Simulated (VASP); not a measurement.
# MgSb2 (Cmcm) in VASP: single point with PBEsol

Aim: the single point of MgSb2 with PBEsol.

Everything below comes from runs of VASP 6.6.1. Logs are shortened: lines on timing, memory, paths and dates and some standing lists are left out, and cuts for length are marked.

## 1. The cell of the first run

Symmetry: Cmcm, No. 63, orthorhombic system. The conventional cell has a = 9.395 Å, b = 5.882 Å, c = 5.607 Å, α = 90.00°, β = 90.00°, γ = 90.00°. Within 4.1 Å of Mg (site symmetry m2m) lie 10 Sb at 3.14 to 3.41 Å and 2 Mg at 3.54 Å. Sb (site symmetry m) has 7 Sb at 3.12 to 3.66 Å and 5 Mg at 3.14 to 3.41 Å within 4.1 Å.

## 2. Single point, PBEsol

INCAR reads:

```
SYSTEM = MgSb2
PREC     = Accurate       ! precision mode
ENCUT    = 600            ! plane-wave cutoff, eV
EDIFF    = 1E-6           ! SCF threshold, eV
ISMEAR   = -1             ! smearing method
SIGMA    = 0.1            ! smearing width, eV
LREAL    = .FALSE.        ! projectors in reciprocal space
LASPH    = .TRUE.         ! aspherical terms in the spheres
NELM     = 120            ! most SCF steps
ALGO     = Normal         ! electronic algorithm
ISIF     = 2              ! what is computed and relaxed
LWAVE    = .FALSE.        ! write WAVECAR
LCHARG   = .TRUE.         ! write CHGCAR
GGA      = PS             ! functional
LELF     = .TRUE.         ! ELF
LVHAR    = .TRUE.       
NBANDS   = 21             ! bands
GGA_COMPAT= .FALSE.
```

KPOINTS reads:

```
Automatic mesh
0
G
  4 4 4
  0 0 0
```

POSCAR reads:

```
MgSb2
1.0
    4.6976220000     -2.9410680000      0.0000000000
    4.6976220000      2.9410680000      0.0000000000
    0.0000000000      0.0000000000      5.6069510000
Mg Sb
2 4
Direct
    0.3158830000      0.6841170000      0.7500000000
    0.6841170000      0.3158830000      0.2500000000
    0.6345660000      0.0337820000      0.7500000000
    0.9662180000      0.3654340000      0.7500000000
    0.0337820000      0.6345660000      0.2500000000
    0.3654340000      0.9662180000      0.2500000000
```

Potentials or basis: VASP PAW PBE potentials, release 64 (Mg, Sb).

Launch:

```sh
$ cat potpaw_PBE.64/Mg/POTCAR potpaw_PBE.64/Sb/POTCAR > POTCAR
$ mpirun -np 1 vasp_std > vasp.out
```

OUTCAR:

```text
SYSTEM = MgSb2
   PREC = Accurate
   ENCUT = 600
   EDIFF = 1E-6
   ISMEAR = -1
   LREAL = .FALSE.
   LASPH = .TRUE.
   NELM = 120
   ISIF = 2
   GGA = PS

 ion  position               nearest neighbor table
   1  0.316  0.684  0.750-   3 3.14   4 3.14   4 3.25   3 3.25   6 3.28   5 3.28   6 3.28   5 3.28
                             4 3.41   3 3.41   2 3.54   2 3.54
   2  0.684  0.316  0.250-   5 3.14   6 3.14   6 3.25   5 3.25   4 3.28   3 3.28   4 3.28   3 3.28
                             5 3.41   6 3.41   1 3.54   1 3.54
   3  0.635  0.034  0.750-   4 3.12   1 3.14   1 3.25   6 3.27   6 3.27   2 3.28   2 3.28   4 3.34
                             4 3.34   1 3.41   5 3.66   5 3.66
   4  0.966  0.365  0.750-   3 3.12   1 3.14   1 3.25   5 3.27   5 3.27   2 3.28   2 3.28   3 3.34
                             3 3.34   1 3.41   6 3.66   6 3.66
   5  0.034  0.635  0.250-   6 3.12   2 3.14   2 3.25   4 3.27   4 3.27   1 3.28   1 3.28   6 3.34
                             6 3.34   2 3.41   3 3.66   3 3.66
   6  0.365  0.966  0.250-   5 3.12   2 3.14   2 3.25   3 3.27   3 3.27   1 3.28   1 3.28   5 3.34
                             5 3.34   2 3.41   4 3.66   4 3.66

  LATTYP: Found a base centered orthorhombic cell.
 ALAT       =     5.8821360000
 B/A-ratio  =     1.5972503866
 C/A-ratio  =     0.9532168246

  Lattice vectors:

 A1 = (  -4.6976220000,  -2.9410680000,   0.0000000000)
 A2 = (   4.6976220000,  -2.9410680000,   0.0000000000)
 A3 = (   0.0000000000,   0.0000000000,   5.6069510000)

Analysis of symmetry for initial positions (statically):
=====================================================================
 Subroutine PRICEL returns:
 Original cell was already a primitive cell.

 Routine SETGRP: Setting up the symmetry group for a
 base centered orthorhombic supercell.

 Subroutine GETGRP returns: Found  8 space group operations
 (whereof  4 operations were pure point group operations)
 out of a pool of  8 trial point group operations.

The static configuration has the point symmetry C_2h.
 The point group associated with its full space group is D_2h.

Analysis of symmetry for dynamics (positions and initial velocities):
=====================================================================
 Subroutine PRICEL returns:
 Original cell was already a primitive cell.

 Routine SETGRP: Setting up the symmetry group for a
 base centered orthorhombic supercell.

 Subroutine GETGRP returns: Found  8 space group operations
 (whereof  4 operations were pure point group operations)
 out of a pool of  8 trial point group operations.

The dynamic configuration has the point symmetry C_2h.
 The point group associated with its full space group is D_2h.

 Subroutine INISYM returns: Found  8 space group operations
 (whereof  4 operations are pure point group operations),
 and found     1 'primitive' translations

----------------------------------------------------------------------------------------

                                     Primitive cell

  volume of cell :     154.9316

  direct lattice vectors                    reciprocal lattice vectors
     4.697622000 -2.941068000  0.000000000     0.106436831 -0.170006270  0.000000000
     4.697622000  2.941068000  0.000000000     0.106436831  0.170006270  0.000000000
     0.000000000  0.000000000  5.606951000     0.000000000  0.000000000  0.178350052

  length of vectors
     5.542340069  5.542340069  5.606951000     0.200576496  0.200576496  0.178350052

  position of ions in fractional coordinates (direct lattice)
     0.315883000  0.684117000  0.750000000
     0.684117000  0.315883000  0.250000000
     0.634566000  0.033782000  0.750000000
     0.966218000  0.365434000  0.750000000
     0.033782000  0.634566000  0.250000000
     0.365434000  0.966218000  0.250000000

  ion indices of the primitive-cell ions
   primitive index   ion index
                 1           1
                 2           2
                 3           3
                 4           4
                 5           5
                 6           6

----------------------------------------------------------------------------------------

 KPOINTS: Automatic mesh

Automatic generation of k-mesh.
 Grid dimensions read from file:
 generate k-points for:    4    4    4

 Generating k-lattice:

  Cartesian coordinates                     Fractional coordinates (reciprocal lattice)
     0.026609208 -0.042501567  0.000000000     0.250000000  0.000000000  0.000000000
     0.026609208  0.042501567  0.000000000     0.000000000  0.250000000  0.000000000
     0.000000000  0.000000000  0.044587513     0.000000000  0.000000000  0.250000000

  Length of vectors
     0.050144124  0.050144124  0.044587513

  Shift w.r.t. Gamma in fractional coordinates (k-lattice)
     0.000000000  0.000000000  0.000000000

 Subroutine IBZKPT returns following result:
 ===========================================

 Found     21 irreducible k-points:

 Following reciprocal coordinates:
            Coordinates               Weight
  0.000000  0.000000  0.000000      1.000000
  0.250000  0.000000  0.000000      4.000000
  0.500000  0.000000  0.000000      2.000000
  0.250000  0.250000  0.000000      2.000000
  0.500000  0.250000  0.000000      4.000000
 -0.250000  0.250000  0.000000      2.000000
[... 13 lines left out ...]
 -0.250000  0.250000  0.500000      2.000000
  0.500000  0.500000  0.500000      1.000000
   k-points           NKPTS =     21   k-points in BZ     NKDIM =     21   number of bands    NBANDS=     21
   number of dos      NEDOS =    301   number of ions     NIONS =      6
   total plane-waves  NPLWV = 110592
   dimension x,y,z NGX =    48 NGY =   48 NGZ =   48
   dimension x,y,z NGXF=    96 NGYF=   96 NGZF=   96
   ions per type =               2   4
   NGX,Y,Z   is equivalent  to a cutoff of  14.40, 14.40, 14.23 a.u.
   NGXF,Y,Z  is equivalent  to a cutoff of  28.80, 28.80, 28.46 a.u.
 SYSTEM =  MgSb2
   PREC   = accura    normal or accurate (medium, high low for compatibility)
   ISTART =      0    job   : 0-new  1-cont  2-samecut
   ICHARG =      2    charge: 1-file 2-atom 10-const
   ISPIN  =      1    spin polarized calculation?
   LNONCOLLINEAR =      F non collinear calculations
   LSORBIT =      F    spin-orbit coupling
   LASPH  =      T    aspherical Exc in radial PAW
   ENCUT  =  600.0 eV  44.10 Ry    6.64 a.u.  11.07 11.07 11.20*2*pi/ulx,y,z
   NELM   =    120;   NELMIN=  2; NELMDL= -5     # of ELM steps
   EDIFF  = 0.1E-05   stopping-criterion for ELM
   LREAL  =      F    real-space projection
   EDIFFG = 0.1E-04   stopping-criterion for IOM
   NSW    =      0    number of steps for IOM
   IBRION =     -1    ionic relax: 0-MD 1-quasi-New 2-CG
   NFREE  =      0    steps in history (QN), initial steepest desc. (CG)
   ISIF   =      2    stress and relaxation
   ISYM   =      2    0-nonsym 1-usesym 2-fastsym
   POTIM  = 0.5000    time-step for ionic-motion
   TEBEG  =    0.0;   TEEND  =   0.0 temperature during run
   PSTRESS=    0.0 pullay stress
   NELECT =      24.0000    total number of electrons
   NUPDOWN=      -1.0000    fix difference up-down
   EMIN   =  10.00;   EMAX   =-10.00  energy-range for DOS
   EFERMI =   0.00;   METHOD = LEGACY
   ISMEAR =    -1;   SIGMA  =   0.10  broadening in eV -4-tet -1-fermi 0-gaus
   EFERMI_NEDOS =   21; number of points for ismear=-14 and -15
   IALGO  =     38    algorithm
   IMIX   =      4    mixing-type and parameters
     AMIX     =   0.40;   BMIX     =  1.00
     AMIX_MAG =   1.60;   BMIX_MAG =  1.00
  volume/ion in A,a.u.               =      25.82       174.25
  Fermi-wavevector in a.u.,A,eV,Ry     =   0.879222  1.661489 10.517733  0.773032
  Thomas-Fermi vector in A             =   1.999416
   LORBIT       =      0    0 simple, 1 ext, 2 COOP (PROOUT), +10 PAW based schemes
   GGA     = PS    functional components
   LHFCALC =     F    Hartree Fock is set to
   AEXX    =    0.0000 exact exchange contribution
   IVDW    =     0    specifies the selected vdW correction
   LEPSILON=     F    determine dielectric tensor
   LRPA    =     F    only Hartree local field effects (RPA)
 non-spin polarized calculation
  energy-cutoff  :      600.00
  volume of cell :      154.93
 maximum number of plane-waves:      5218
 NGX is ok and might be reduce to    48

 number of electron      24.0000000 magnetization

 Free energy of the ion-electron system (eV)
  ---------------------------------------------------
  ext. energy  EPLUGINS =         0.00000000
  ---------------------------------------------------
  free energy    TOTEN  =       -21.79525346 eV

  energy without entropy =      -21.67274923  energy(sigma->0) =      -21.73400135

 E-fermi :   6.4901     XC(G=0):  -9.7311

 val. band max:        6.4890815837   @ k =   0.5000   0.0000   0.2500
 cond. band min:       6.5117474404   @ k =  -0.2500   0.2500   0.0000
 fundamental gap:      0.0226658567
 Fermi energy:         6.4901235310

 k-point     1 :       0.0000    0.0000    0.0000
  band No.  band energies     occupation
      1      -5.4549      2.00000
      2      -2.6290      2.00000
      3      -1.6415      2.00000
      4      -0.3980      2.00000
      5       1.4768      2.00000
      6       2.6375      2.00000
[... 13 lines left out ...]
     20      10.3381      0.00000
     21      10.5975      0.00000

 k-point     2 :       0.2500    0.0000    0.0000
  band No.  band energies     occupation
      1      -5.1288      2.00000
      2      -2.9134      2.00000
      3      -2.0792      2.00000
      4      -0.7448      2.00000
      5       1.8275      2.00000
      6       2.3802      2.00000
[... 13 lines left out ...]
     20      10.8217      0.00000
     21      11.6176      0.00000
[... 415 lines left out ...]
      5       1.1519      2.00000
      6       1.1519      2.00000
[... 13 lines left out ...]
     20      10.6333      0.00000
     21      11.4235      0.00000

 k-point    21 :       0.5000    0.5000    0.5000
  band No.  band energies     occupation
      1      -3.3825      2.00000
      2      -3.3825      2.00000
      3      -2.7389      2.00000
      4      -2.7389      2.00000
      5       1.5773      2.00000
      6       1.5773      2.00000
[... 13 lines left out ...]
     20      10.5499      0.00000
     21      11.1474      0.00000

------------------------ aborting loop because EDIFF is reached ----------------------------------------

  FORCE on cell =-STRESS in cart. coord.  units (eV):
  Direction    XX          YY          ZZ          XY          YZ          ZX
  --------------------------------------------------------------------------------------
  -------------------------------------------------------------------------------------
  Total       -0.6914767     -2.5279029     -3.2159430      0.0000000      0.0000000      0.0000000
  in kB       -7.1506951    -26.1415348    -33.2566907      0.0000000      0.0000000      0.0000000
  external PRESSURE =     -22.1829735 kB  Pullay stress =       0.0000000 kB

 VOLUME and BASIS-vectors are now :
 -----------------------------------------------------------------------------
  energy-cutoff  :      600.00
  volume of cell :      154.93
      direct lattice vectors                 reciprocal lattice vectors
     4.697622000 -2.941068000  0.000000000     0.106436831 -0.170006270  0.000000000
     4.697622000  2.941068000  0.000000000     0.106436831  0.170006270  0.000000000
     0.000000000  0.000000000  5.606951000     0.000000000  0.000000000  0.178350052

 POSITION                                       TOTAL-FORCE (eV/Angst)
 -----------------------------------------------------------------------------------
      4.69762      1.08300      4.20521         0.000000      0.067148      0.000000
      4.69762     -1.08300      1.40174         0.000000     -0.067148      0.000000
      3.13965     -1.76695      4.20521         0.271735      0.038378      0.000000
      6.25560     -1.76695      4.20521        -0.271735      0.038378      0.000000
      3.13965      1.76695      1.40174         0.271735     -0.038378      0.000000
      6.25560      1.76695      1.40174        -0.271735     -0.038378     -0.000000
 -----------------------------------------------------------------------------------
    total drift:                               -0.000000     -0.000000     -0.000000

  FREE ENERGIE OF THE ION-ELECTRON SYSTEM (eV)
  ---------------------------------------------------
  free  energy   TOTEN  =       -21.7952534612 eV

  energy  without entropy=      -21.6727492340  energy(sigma->0) =      -21.73400135
```

Run time: 1.7 min. Hardware: 1 thread of Intel Xeon 8481C, shared host; peak memory 0.34 GiB.

What came out:

| Property | Result |
| --- | --- |
| Free energy | -21.7953 eV |
| Pressure | -2.2 GPa |
| Largest force | 0.274 eV/Å |
| Band gap on the k mesh | zero (bands 12 and 13 overlap by 2.09 eV) |

Forces on the atoms (eV/Å):
```
Mg   0.000  0.067  0.000
Mg   0.000 -0.067  0.000
Sb   0.272  0.038  0.000
Sb  -0.272  0.038  0.000
Sb   0.272 -0.038  0.000
Sb  -0.272 -0.038  0.000
```

Stress tensor (GPa, compression positive):
```
-0.72  0.00  0.00
 0.00 -2.61  0.00
 0.00  0.00 -3.33
```

Levels at points of the mesh, in eV from the Fermi level:
```csv
k point,band 10,band 11,band 12,band 13,band 14,band 15
"(0.00, 0.00, 0.00)",-1.25,-1.20,-0.90,0.56,0.57,0.75
"(0.50, 0.00, 0.00)",-2.20,-0.30,-0.02,0.28,0.53,1.79
"(0.50, 0.50, 0.00)",-2.12,-2.03,0.13,0.77,1.28,1.84
"(0.00, 0.00, 0.50)",-1.92,-1.70,-1.70,-1.29,-1.29,1.30
"(0.50, 0.00, 0.50)",-0.27,0.62,0.62,1.04,1.04,1.89
"(0.50, 0.50, 0.50)",-0.59,0.73,0.73,1.71,1.71,1.96
```

Caveat: the PAW data sets were made with another functional, which shifts forces and pressure a little; spin-orbit coupling is left out, which moves the levels of the heavy elements.

The gap in the log of VASP goes by the Fermi energy; the results here count the filled bands.